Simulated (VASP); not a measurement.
A run of VASP 6.6.1:

Contents of INCAR:

```
SYSTEM = Cd3O2
  PREC = Accurate
  ENCUT = 600
  EDIFF = 1E-6
  ISMEAR = 0
  SIGMA = 0.2
  LREAL = .FALSE.
  LASPH = .TRUE.
  NELM = 120
  ALGO = Normal
  ISIF = 2
  LWAVE = .FALSE.
  LCHARG = .TRUE.
  GGA = PE
  LELF = .TRUE.
  LVHAR = .TRUE.
  NBANDS = 59
  GGA_COMPAT = .FALSE.
```

Contents of KPOINTS:

```
Automatic mesh
0
G
  5 5 2
  0 0 0
```

File POSCAR:

```
Cd3O2
1.0
    1.9316181555     -3.3471360887      0.0000000000
    1.9316181555      3.3471360887      0.0000000000
    0.0000000000      0.0000000000     13.7846776774
Cd O
6 4
Direct
    0.1667093527      0.8332906473      0.0766242631
    0.8332906473      0.1667093527      0.5766242631
    0.4997928757      0.5002071243      0.2500000000
    0.1667093527      0.8332906473      0.4233757369
    0.5002071243      0.4997928757      0.7500000000
    0.8332906473      0.1667093527      0.9233757369
    0.1665105746      0.8334894254      0.2500000000
    0.5000000000      0.5000000000      0.0000000000
    0.8334894254      0.1665105746      0.7500000000
    0.5000000000      0.5000000000      0.5000000000
```

Potentials or basis: VASP PAW PBE potentials, release 64 (Cd, O).

The run is started by

```bash
$ cat potpaw_PBE.64/Cd/POTCAR potpaw_PBE.64/O/POTCAR > POTCAR
$ mpirun -np 1 vasp_std > vasp.out
```

Hardware: 1 thread of Intel Xeon 8259CL (shared host).

Task: Estimate the wall time of this run.

Result: Wall time 3.9 min on 1 thread of Intel Xeon 8259CL, on a shared host, peak memory 0.43 GiB. Counts: scf iterations 15, k points 18.
